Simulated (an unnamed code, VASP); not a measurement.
# Two plane-wave programs on Au

```
Au
1.0
     1.39224   -2.52139    0.00000
     1.39224    2.52139    0.00000
     0.00000    0.00000    4.82704
Au
2
Cartesian
  1.3922 0.8337 1.2068
  1.3922 -0.8337 3.6203
```

Alike in both runs: task single point; functional PBE0; k mesh 6 × 6 × 4; occupations fermi-dirac, width 0.05 eV; no spin polarisation.

|  | VASP | unnamed code |
| --- | --- | --- |
| version | VASP 6.6.1 | unnamed code |
| potentials or method | VASP PAW PBE potentials, release 64 (Au) | unnamed-code PAW |
| plane-wave cutoff (eV) | 520 | 420 |
| valence electrons in the cell | 22 | 38 |

```tsv
	VASP	unnamed code	unnamed code less VASP
gap on the k mesh at the Fermi level (eV)	none	none	-
pressure (GPa)	7.0	6.6	-0.39
traceless stress, the component that is largest in VASP (GPa)	-6.40	-5.67	+0.732
rms of the force components (eV/Å)	0.016	0.048	+0.0321
```

Atom by atom the forces differ by 0.032 eV/Å (rms over components). A gap of «none» marks a metal or a gap that the smearing closes. VASP's potentials hold 22 valence electrons a cell and the unnamed code's 38, so a difference there can come from the potentials and not from the codes.

The k mesh is coarse, so the values compare programs but aren't converged. Spin-orbit coupling is off throughout.

Time and hardware:

|  | VASP | unnamed code |
| --- | --- | --- |
| wall time | not given | 52 s |
| run on | 1 core | 2 threads |
| processor | virtual AMD Turin | Intel Xeon at 2.5 GHz (Skylake/Cascade Lake) |
| launch command | `mpirun -np 1 vasp_std > vasp.out` | `dft run input.yaml --threads 2 --pin off --max-ram 5632MiB --backend cpu --events-out ev --progress --plain --runs-dir out` |

Each time is that of a single run on a shared host, so it is rough. A run may also have computed things that aren't shown. The unnamed code was a development build. These times show the scale of the cost.
